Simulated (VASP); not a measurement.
# MoS2 in VASP: notebook

Runs on MoS2. Level: PBEsol. Tasks: vibrations by perturbation theory.

Everything below comes from runs of VASP 6.6.1. Logs are shortened: lines on timing, memory, paths and dates and some standing lists are left out, and cuts for length are marked.

## (1) The cell of the first run

The cell holds a sheet with vacuum, 3 atoms: a = 3.109 Å, b = 3.109 Å, c = 18.120 Å, α = 90.00°, β = 90.00°, γ = 120.00°.

## (2) Vibrations by perturbation theory, PBEsol

Input file INCAR:

```
PREC = Accurate
ENCUT = 520
EDIFF = 1E-8
ISMEAR = 0
SIGMA = 0.01
LREAL = False
LASPH = True
NELM = 60
ALGO = Normal
ISIF = 2
LWAVE = False
LCHARG = True
GGA = PS
NBANDS = 20
IBRION = 8
NSW = 1
```

Input file KPOINTS:

```
regular mesh
0
Gamma
  12 12 1
```

Input file POSCAR:

```
MoS2
1.0
    3.1091168899      0.0000000000      0.0000000000
   -1.5545584450      2.6925742100      0.0000000000
    0.0000000000      0.0000000000     18.1200000000
S Mo
2 1
Direct
    0.3333333333      0.6666666667      0.4133851658
    0.3333333333      0.6666666667      0.5866148342
    0.6666666667      0.3333333333      0.5000000000
```

Potentials or basis: VASP PAW PBE potentials, release 64 (S, Mo_sv).

Run with:

```bash
> cat potpaw_PBE.64/S/POTCAR potpaw_PBE.64/Mo_sv/POTCAR > POTCAR
> mpirun -np 1 vasp_std > vasp.out
```

OUTCAR:

```text
PREC = Accurate
   ENCUT = 520
   EDIFF = 1E-8
   ISMEAR = 0
   LREAL = False
   LASPH = True
   NELM = 60
   ISIF = 2
   GGA = PS
   IBRION = 8
   NSW = 1

 ion  position               nearest neighbor table
   1  0.333  0.667  0.413-   3 2.38   3 2.38   3 2.38
   2  0.333  0.667  0.587-   3 2.38   3 2.38   3 2.38
   3  0.667  0.333  0.500-   1 2.38   2 2.38   1 2.38   2 2.38   1 2.38   2 2.38

  LATTYP: Found a hexagonal cell.
 ALAT       =     3.1091168899
 C/A-ratio  =     5.8280214742

  Lattice vectors:

 A1 = (   3.1091168899,   0.0000000000,   0.0000000000)
 A2 = (  -1.5545584450,   2.6925742100,   0.0000000000)
 A3 = (   0.0000000000,   0.0000000000,  18.1200000000)

Analysis of symmetry for initial positions (statically):
=====================================================================
 Subroutine PRICEL returns:
 Original cell was already a primitive cell.

 Routine SETGRP: Setting up the symmetry group for a
 hexagonal supercell.

 Subroutine GETGRP returns: Found 12 space group operations
 (whereof 12 operations were pure point group operations)
 out of a pool of 24 trial point group operations.

The static configuration has the point symmetry D_3h.

Analysis of symmetry for dynamics (positions and initial velocities):
=====================================================================
 Subroutine PRICEL returns:
 Original cell was already a primitive cell.

 Routine SETGRP: Setting up the symmetry group for a
 hexagonal supercell.

 Subroutine GETGRP returns: Found 12 space group operations
 (whereof 12 operations were pure point group operations)
 out of a pool of 24 trial point group operations.

The dynamic configuration has the point symmetry D_3h.

 Subroutine INISYM returns: Found 12 space group operations
 (whereof 12 operations are pure point group operations),
 and found     1 'primitive' translations

[... 604 lines left out ...]
 POSITION                                       TOTAL-FORCE (eV/Angst)
 -----------------------------------------------------------------------------------
     -0.00000      1.79505      7.49054        -0.000000      0.000000     -0.001384
     -0.00000      1.79505     10.62946        -0.000000      0.000000      0.001384
      1.55456      0.89752      9.06000         0.000000     -0.000000      0.000000
 -----------------------------------------------------------------------------------
    total drift:                               -0.000000      0.000000      0.000000

  FREE ENERGIE OF THE ION-ELECTRON SYSTEM (eV)
  ---------------------------------------------------
  free  energy   TOTEN  =       -23.4151830073 eV

  energy  without entropy=      -23.4151830073  energy(sigma->0) =      -23.41518301

[... ionic steps 2 to 9 ...]

--------------------------------------- Ionic step       10  -------------------------------------------

------------------------ aborting loop because EDIFF is reached ----------------------------------------

[... ionic steps 11 to 11 ...]

--------------------------------------- Ionic step       12  -------------------------------------------

 Free energy of the ion-electron system (eV)
  ---------------------------------------------------
  ---------------------------------------------------
  free energy    TOTEN  =        -0.75669612 eV

  energy without entropy =       -0.75669612

------------------------ aborting loop because EDIFF is reached ----------------------------------------

 INTERNAL STRAIN TENSOR  FOR ION    3  DIRECTION 3   (eV/Angst):
 -----------------------------------------------------------------------------
     0.00001  0.00000 -0.00000
    -0.00000  0.00001  0.00000
    -0.00000 -0.00000  0.00005

 INTERNAL STRAIN TENSOR FOR ION    3 for displacements in x,y,z  (eV/Angst):
          X           Y           Z          XY          YZ          ZX
  --------------------------------------------------------------------------------
  x    -0.00000     0.00000     0.00000     6.48525     0.00000     0.00000
  y     6.48525    -6.48525     0.00000     0.00000     0.00000     0.00000
  z     0.00000     0.00000     0.00000     0.00000    -0.00000    -0.00000

 SECOND DERIVATIVES (NOT SYMMETRIZED)
 ------------------------------------
               1X          1Y          1Z          2X          2Y          2Z          3X          3Y          3Z
  1X   -10.259026    0.000000   -0.000000   -0.506124    0.000000    0.000000   10.765150   -0.000000    0.000000
  1Y     0.000000  -10.259026   -0.000000    0.000000   -0.506124    0.000000   -0.000000   10.765150    0.000000
  1Z     0.000000   -0.000000  -17.812422    0.000000    0.000000    1.769726   -0.000000   -0.000000   16.042696
  2X    -0.506124    0.000000    0.000000  -10.259026    0.000000    0.000000   10.765150   -0.000000    0.000000
  2Y     0.000000   -0.506124   -0.000000    0.000000  -10.259026    0.000000   -0.000000   10.765150   -0.000000
  2Z    -0.000000    0.000000    1.769726   -0.000000    0.000000  -17.812422    0.000000    0.000000   16.042696
  3X    10.777601   -0.000000   -0.000000   10.777601   -0.000000    0.000000  -21.555202    0.000000    0.000000
  3Y    -0.000000   10.777601    0.000000   -0.000000   10.777601    0.000000    0.000000  -21.555202    0.000000
  3Z     0.000000    0.000000   16.028716   -0.000000    0.000000   16.028716   -0.000000    0.000000  -32.057433

 Eigenvectors and eigenvalues of the dynamical matrix
 ----------------------------------------------------

   1 f  =   14.280684 THz    89.728187 2PiTHz  476.352358 cm-1    59.060139 meV
             X         Y         Z           dx          dy          dz
     -0.000000  1.795049  7.490539    -0.000000    0.000000    0.547524
     -0.000000  1.795049 10.629461    -0.000000    0.000000    0.547524
      1.554558  0.897525  9.060000     0.000000   -0.000000   -0.632800
[... 43 lines left out ...]
   9 f/i=    0.003315 THz     0.020828 2PiTHz    0.110572 cm-1     0.013709 meV
             X         Y         Z           dx          dy          dz
     -0.000000  1.795049  7.490539    -0.432107    0.117239    0.000000
     -0.000000  1.795049 10.629461    -0.432107    0.117239    0.000000
      1.554558  0.897525  9.060000    -0.746995    0.202673    0.000000

--------------------------------------------------------------------------------------------------------

 ELASTIC MODULI CONTR FROM IONIC RELAXATION (kBar)
 Direction    XX          YY          ZZ          XY          YZ          ZX
 --------------------------------------------------------------------------------
 XX        -149.4960   -106.4624   -361.5940      0.0000     -0.0000     -0.0000
 YY        -106.4624   -149.4960   -361.5940      0.0000     -0.0000     -0.0000
 ZZ        -361.5940   -361.5940  -1021.6520      0.0000     -0.0000     -0.0000
 XY           0.0000      0.0000      0.0000    -21.5168     -0.0000      0.0000
 YZ          -0.0000      0.0000     -0.0000     -0.0000   -542.0708      0.0000
 ZX          -0.0000     -0.0000     -0.0000      0.0000      0.0000   -435.4285
 --------------------------------------------------------------------------------
```

OSZICAR:

```text
N       E                     dE             d eps       ncg     rms          rms(c)
DAV:   1     0.165153279396E+03    0.16515E+03   -0.13662E+04   960   0.105E+03
DAV:   2    -0.140336724836E+02   -0.17919E+03   -0.17534E+03  1040   0.249E+02
[... 101 lines left out ...]
RMM:  13    -0.756696076849E+00   -0.24639E-06   -0.16143E-07  1387   0.872E-05    0.207E-05
RMM:  14    -0.756696182585E+00   -0.10574E-06    0.10123E-08  1474   0.641E-05    0.254E-05
RMM:  15    -0.756696149344E+00    0.33241E-07    0.89223E-09  1423   0.393E-05    0.596E-06
RMM:  16    -0.756696123491E+00    0.25853E-07   -0.20673E-08  1496   0.471E-05    0.568E-06
RMM:  17    -0.756696112422E+00    0.11069E-07   -0.22511E-07  1432   0.140E-05    0.138E-06
RMM:  18    -0.756696120515E+00   -0.80935E-08   -0.31235E-08  1345   0.854E-06    0.139E-06
 Linear response finished
```

stdout:

```text
POSCAR found type information on POSCAR S Mo
 POSCAR found :  2 types and       3 ions
 scaLAPACK will be used
 -----------------------------------------------------------------------------
|                                                                             |
|                                                                             |
|     You enforced a specific xc type in the INCAR file but a different       |
|     I HOPE YOU KNOW WHAT YOU ARE DOING!                                     |
|                                                                             |
 -----------------------------------------------------------------------------

 LDA part: xc-table for (Slater+PW92), standard interpolation
 POSCAR, INCAR and KPOINTS ok, starting setup
 FFT: planning ... GRIDC
 FFT: planning ... GRID_SOFT
 FFT: planning ... GRID
 WAVECAR not read
 entering main loop
 Linear response reoptimize wavefunctions to high precision
 Linear response DOF=           4
 Linear response progress:
 first order change of Fermi-energy   0.40632E-04
 force on displaced ion       1 direction 1 : -10.259   0.001  -0.000
 Linear response progress:
 first order change of Fermi-energy   0.15215E+00
 force on displaced ion       1 direction 3 :   0.000  -0.000 -17.812
 Linear response progress:
 first order change of Fermi-energy   0.49854E-04
 force on displaced ion       3 direction 1 : -21.555   0.003   0.000
 Linear response progress:
 first order change of Fermi-energy  -0.11595E-07
 force on displaced ion       3 direction 3 :  -0.000   0.000 -32.057
 Linear response finished
```

It took 37 min on 1 thread of Intel Xeon 8259CL, shared host; peak memory 0.63 GiB.

Results:

```yaml
Highest_phonon_frequency_at_Γ_LO-TO_splitting_left_out: 476 cm⁻¹
```

Phonon frequencies in cm⁻¹ (negative: imaginary):
```tsv
q point	frequencies
(0.000, 0.000, 0.000)	0 0 0 288 288 390 390 408 476
```

[end of part 1 of 2]
